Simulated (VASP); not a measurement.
BiH, 2 atoms in the cell. The cell holds a sheet with vacuum, 2 atoms: a = 3.323 Å, b = 3.323 Å, c = 23.800 Å, α = 90.00°, β = 90.00°, γ = 90.01°. 

- Program: VASP 6.6.1
- Task: single point
- Functional: PBE
- Potentials or basis: VASP PAW PBE potentials, release 64 (Bi_d, H)
- Cutoff: 400 eV
- k mesh: 16 × 16 × 1
- Occupations: methfessel-paxton, width 0.1 eV
- Spin: no spin polarisation
- Dipole correction: yes
- Further INCAR settings: ALGO = Normal; EDIFF = 1e-06; NBANDS = 15; NELMDL = -8

Potentials or basis: VASP PAW PBE potentials, release 64 (Bi_d, H).

Launch:

```console
$ cat potpaw_PBE.64/Bi_d/POTCAR potpaw_PBE.64/H/POTCAR > POTCAR
$ mpirun -np 1 vasp_std > vasp.out
```

Hardware: 1 thread of Intel(R) Xeon(R) Processor (Emerald Rapids) (shared host).

Question: How long does it take, and how much memory?

Answer: Wall time 3.6 min on 1 thread of Intel(R) Xeon(R) Processor (Emerald Rapids), with other jobs on the host, peak memory 0.41 GiB. Counts: scf iterations 22, k points 73.
